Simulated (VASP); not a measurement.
A run of VASP 6.6.1 is set up as follows.

The input INCAR:

```
PREC = Accurate ; ENCUT = 400
EDIFF = 1E-6 ; ISMEAR = -1
SIGMA = 0.05 ; LREAL = F
LASPH = T ; NELM = 120
ALGO = Normal ; ISIF = 2
LWAVE = F ; LCHARG = F
GGA = PE ; NBANDS = 102
GGA_COMPAT = F
```

KPOINTS

```
regular mesh
0
Gamma
  2 2 2
```

The input POSCAR:

```
Zr8P15
1.0
    6.5698380000      0.0000000000      0.0000000000
    0.0000000000      7.1039080000      0.0000000000
    0.0000000000      0.0000000000      8.8442840000
Zr P
8 15
Direct
    0.2858524061      0.1249220851      0.1641070097
    0.2202906677      0.3743543695      0.6569742672
    0.7817786375      0.1171377782      0.3394919250
    0.7282171950      0.3743725285      0.8363947833
    0.2858680838      0.6238970156      0.1641261181
    0.2123811881      0.8743179106      0.6596683236
    0.7818395218      0.6316288161      0.3394734950
    0.7152173311      0.8744065942      0.8337960427
    0.8995311604      0.1281555167      0.6441030161
    0.6003070395      0.3743535248      0.1547813254
    0.4086600004      0.1296386440      0.8488009883
    0.0901997888      0.3744222194      0.3529397066
    0.8937476084      0.1244759927      0.0409860199
    0.4008281483      0.1278375227      0.4636384359
    0.1129149608      0.3744106765      0.9589165160
    0.8994879326      0.6206247322      0.6440470478
    0.5998214872      0.8744206710      0.1433030644
    0.4086119018      0.6191157036      0.8488603487
    0.1003218040      0.8744797934      0.3498568115
    0.8938358906      0.6243729508      0.0409709819
    0.5941584861      0.8743516949      0.5401592712
    0.4009505257      0.6206694963      0.4635653943
    0.1050310525      0.8744143364      0.9599016721
```

Potentials or basis: VASP PAW PBE potentials, release 64 (Zr_sv, P).

Run with:

```bash
$ cat potpaw_PBE.64/Zr_sv/POTCAR potpaw_PBE.64/P/POTCAR > POTCAR
$ mpirun -np 1 vasp_std > vasp.out
```

Problem. Predict the pressure.

Solution. -4.0 GPa.

Problem. Estimate the largest force.

Solution. 0.050 eV/Å.

Problem. Predict the band gap on the k mesh.

Solution. Zero (an odd number of electrons rules out a gap without spin polarisation).

Stress tensor (GPa, compression positive):
```
-4.80  0.00  0.72
 0.00 -2.79 -0.01
 0.72 -0.01 -4.48
```

Caveat: the k points lie up to 0.48 Å⁻¹ apart, too coarse for converged energies and pressures of a metal.

Cost: the PBE single point behind this (23 atoms in its input) took 8.2 min of wall time on one MPI rank of virtual AMD Turin. The host was shared with other jobs.
